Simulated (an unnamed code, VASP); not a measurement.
## One calculation of MgO, two programs

INCAR

```
SYSTEM = MgO
PREC = Accurate ; ENCUT = 520
EDIFF = 1E-6 ; ISMEAR = 0
SIGMA = 0.02 ; LREAL = .FALSE.
LASPH = .TRUE. ; NELM = 120
ALGO = Normal ; ISIF = 2
LWAVE = .FALSE. ; LCHARG = .FALSE.
LDIPOL = .TRUE. ; IDIPOL = 3
DIPOL = 0.5 0.5 0.500 ; NBANDS = 11
GGA_COMPAT = .FALSE. ; NELMDL = -8
```

The input KPOINTS:

```
regular mesh
0
G
  9 9 1
  0 0 0
```

Contents of POSCAR:

```
MgO
1.0
    3.2910000000      0.0000000000      0.0000000000
   -1.6455000000      2.8500896038      0.0000000000
    0.0000000000      0.0000000000     28.0000000000
Mg O
1 1
Direct
    0.3333333333      0.6666666667      0.5178571429
    0.6666666667      0.3333333333      0.4821428571
```

Input for the unnamed code:

```yaml
crystal:
  lattice:
    - [3.291, 0.0, 0.0]
    - [-1.6455, 2.8500896038, 0.0]
    - [0.0, 0.0, 28.0]
  atoms:
    - { symbol: Mg, position: [0.3333333333, 0.6666666667, 0.5178571429] }
    - { symbol: O, position: [0.6666666667, 0.3333333333, 0.4821428571] }
  periodic: [true, true, false]
basis:
  ecutwfc: 420
kpoints:
  mp_grid: { grid: [9, 9, 1] }
hamiltonian:
  xc: lda
scf:
  occupations: { method: gaussian, width: 0.02 }
output:
  forces: true
  stress: true
  eigenvalues: true
```

Alike in both runs: task single point; functional LDA; k mesh 9 × 9 × 1; occupations gaussian, width 0.02 eV; no spin polarisation.

|  | VASP | unnamed code |
| --- | --- | --- |
| version | VASP 6.6.1 | unnamed code |
| potentials or method | VASP PAW LDA potentials, release 64 (Mg, O), cutoff 520 eV | scalar-relativistic, plane waves, PAW |
| valence electrons in the cell | 8 | 16 |

The unnamed code gave:

- gap on the k mesh at the Fermi level (eV): 0.13
- least direct gap on the mesh (eV): 0.13
- rms of the force components (eV/Å): 2.787

Question: What did VASP give for the same quantities?

Answer: gap on the k mesh at the Fermi level (eV): 0.11; least direct gap on the mesh (eV): 0.11; rms of the force components (eV/Å): 2.804.

LDA's correlation is that of Perdew and Zunger in VASP and of Perdew and Wang (1992) in the unnamed code. Atom by atom the forces differ by 0.017 eV/Å (rms over components). VASP's potentials hold 8 valence electrons a cell and the unnamed code's 16, so a difference there can come from the potentials and not from the codes.

Cost of the runs:

- unnamed code: 0.68 s of wall time on 4 threads of an Intel Xeon 6975P-C (Granite Rapids), started by `dft run input.yaml --threads 4 --pin off --max-ram 12288MiB --backend cpu --events-out ev --progress --plain --runs-dir out`.

Each run was timed once on a shared host, so it is rough. A time includes anything else that the run computed. The unnamed code was a development build.
